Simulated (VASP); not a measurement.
A run of VASP 6.6.1 is set up as follows.

Contents of INCAR:

```
PREC = Accurate
ENCUT = 600
EDIFF = 1E-6
ISMEAR = -1
SIGMA = 0.05
LREAL = F
LASPH = T
NELM = 200
ALGO = Normal
ISIF = 2
LWAVE = F
LCHARG = F
ISPIN = 2
MAGMOM = 2 2 0 0 0 0
LORBIT = 11
LMAXMIX = 4
GGA = RP
NBANDS = 38
GGA_COMPAT = F
```

KPOINTS

```
regular mesh
0
Gamma
  6 6 9
```

File POSCAR:

```
VO2
1.0
    4.5956009987      0.0000000000      0.0000000000
    0.0000000000      4.5956009987      0.0000000000
    0.0000000000      0.0000000000      3.1041602572
V O
2 4
Direct
    0.5000000000      0.5000000000      0.5000000000
    0.0000000000      0.0000000000      0.0000000000
    0.2003580000      0.7996420000      0.5000000000
    0.7996420000      0.2003580000      0.5000000000
    0.7003580000      0.7003580000      0.0000000000
    0.2996420000      0.2996420000      0.0000000000
```

Potentials or basis: VASP PAW PBE potentials, release 64 (V_sv, O).

Run with:

```sh
$ cat potpaw_PBE.64/V_sv/POTCAR potpaw_PBE.64/O/POTCAR > POTCAR
$ mpirun -np 1 vasp_std > vasp.out
```

Q: Predict the band gap on the k mesh.

A: Zero (filled and empty bands overlap).

Q: Predict the largest force.

A: 0.232 eV/Å.

Q: Estimate the site moments.

A: V +1.14; O -0.09 μB.

Q: Estimate the net moment.

A: 2.00 μB per cell.

Forces in eV/Å, atoms in the order of the input:
```
V    0.000  0.000  0.000
V    0.000  0.000  0.000
O   -0.164  0.164  0.000
O    0.164 -0.164  0.000
O   -0.164 -0.164  0.000
O    0.164  0.164  0.000
```

Caveat: the PAW data sets were made with another functional, which shifts forces and pressure a little; semilocal functionals often make such compounds metallic where correlation or magnetic order opens a gap, which also shifts bond lengths. With open d or f shells a metallic result of RPBE can be an artefact of self-interaction; +U or a hybrid may open a gap.

The RPBE single point behind this (6 atoms in its input) took 6.5 min of wall time on one MPI rank of virtual AMD Turin. The host was shared with other jobs, which can slow a run.
